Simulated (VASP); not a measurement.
Cs, 1 atom in the cell. Symmetry: Fm-3m, No. 225, cubic system. The conventional cell has a = 7.754 Å, b = 7.754 Å, c = 7.754 Å, α = 90.00°, β = 90.00°, γ = 90.00°. This isn't the form of Cs at room conditions, which is bcc.

* Program: VASP 6.6.1
* Task: single point
* Functional: PBE
* Potentials or basis: VASP PAW PBE potentials, release 64 (Cs_sv)
* Cutoff: 520 eV
* k mesh: 9 × 9 × 9
* Occupations: fermi-dirac, width 0.08 eV
* Spin: no spin polarisation
* Dipole correction: no
* Further INCAR settings: ALGO = Normal; EDIFF = 1e-06; NBANDS = 10

Potentials or basis: VASP PAW PBE potentials, release 64 (Cs_sv).

The run is started by

```console
$ cat potpaw_PBE.64/Cs_sv/POTCAR > POTCAR
$ mpirun -np 1 vasp_std > vasp.out
```

Hardware: 1 thread of Intel(R) Xeon(R) 6975P-C (Granite Rapids), on a shared host.

Q: How long does it take, and how much memory?

A: Run time: 15 s on 1 thread of Intel(R) Xeon(R) 6975P-C (Granite Rapids), with other jobs on the host, peak memory 0.25 GiB. Counts: scf iterations 10, k points 35.
